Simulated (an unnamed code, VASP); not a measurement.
## Ta2AlF3 in VASP and in the unnamed code

File INCAR:

```
SYSTEM = Ta2AlF3
PREC = Accurate ; ENCUT = 600
EDIFF = 1E-6 ; ISMEAR = 0
SIGMA = 0.1 ; LREAL = .False.
LASPH = .True. ; NELM = 100
ALGO = Normal ; ISIF = 3
LWAVE = .False. ; LCHARG = .False.
GGA = PE ; IBRION = 2
NSW = 90 ; EDIFFG = -0.04
```

The input KPOINTS:

```
regular mesh
0
Gamma
  6 6 6
  0 0 0
```

The input POSCAR:

```
Ta2AlF3
1.0
    2.5480661600      1.4711266800      3.7462167300
   -2.5480661600      1.4711266800      3.7462167300
    0.0000000000     -2.9422533700      3.7462167300
Ta Al F
2 1 3
Direct
    0.8720504600      0.8720504600      0.8720504600
    0.1279495400      0.1279495400      0.1279495400
    0.5000000000      0.5000000000      0.5000000000
    0.5000000000      0.5000000000      0.0000000000
    0.0000000000      0.5000000000      0.5000000000
    0.5000000000      0.0000000000      0.5000000000
```

Input for the unnamed code:

```yaml
crystal:
  lattice:
    - [2.54806616, 1.47112668, 3.74621673]
    - [-2.54806616, 1.47112668, 3.74621673]
    - [0.0, -2.94225337, 3.74621673]
  atoms:
    - { symbol: Ta, position: [0.87205046, 0.87205046, 0.87205046] }
    - { symbol: Ta, position: [0.12794954, 0.12794954, 0.12794954] }
    - { symbol: Al, position: [0.5, 0.5, 0.5] }
    - { symbol: F, position: [0.5, 0.5, 0.0] }
    - { symbol: F, position: [0.0, 0.5, 0.5] }
    - { symbol: F, position: [0.5, 0.0, 0.5] }
basis:
  ecutwfc: 420
kpoints:
  mp_grid: { grid: [6, 6, 6] }
hamiltonian:
  xc: pbe
scf:
  occupations: { method: gaussian, width: 0.1 }
  lower_state_search: "off"
output:
  forces: true
  stress: true
  eigenvalues: true
relax:
  adjacent_minimum: "off"
  f_tol: 0.04
  max_steps: 70
  cell: { stress_tol: 0.4 }
```

Change from the starting cell: species swapped into the Ca2GePd3 type (R-3m, No. 166).

Alike in both runs: task relaxation of cell and atoms; functional PBE; k mesh 6 × 6 × 6; occupations gaussian, width 0.1 eV; no spin polarisation.

```csv
,VASP,unnamed code
version,VASP 6.6.1,unnamed code
potentials or method,"VASP PAW PBE potentials, release 64 (Ta_pv, Al, F)","scalar-relativistic, plane waves, PAW"
plane-wave cutoff (eV),600,420
valence electrons in the cell,46,50
```

```tsv
	VASP	unnamed code	unnamed code less VASP
gap on the k mesh at the Fermi level, each at its own relaxed structure (eV)	none	none	-
relaxed volume (Å³/atom)	13.39	13.42	+0.024
relaxed length of the cell vector where the two differ most in proportion (Å)	4.630	4.636	+0.0064
```

A gap of «none» marks a metal or a gap that the smearing closes. VASP's potentials hold 46 valence electrons a cell and the unnamed code's 50, so a difference there can come from the potentials and not from the codes.

Neither program's run includes spin-orbit coupling.

How long it took:

|  | VASP | unnamed code |
| --- | --- | --- |
| wall time | not given | 54 s |
| run on | 1 core | 1 thread |
| processor | Intel Xeon Platinum 8259CL (Skylake/Cascade Lake) | Intel Xeon at 2.7 GHz |
| launch command | `mpirun -np 1 vasp_std > vasp.out` | `dft run input.yaml --threads 1 --pin off --max-ram 2560MiB --backend cpu --events-out ev --progress --plain --runs-dir out` |

Each time is that of a single run on a host shared with other jobs, which can slow it. The unnamed code's time covers its whole relaxation, of 8 steps. The unnamed code was a development build.
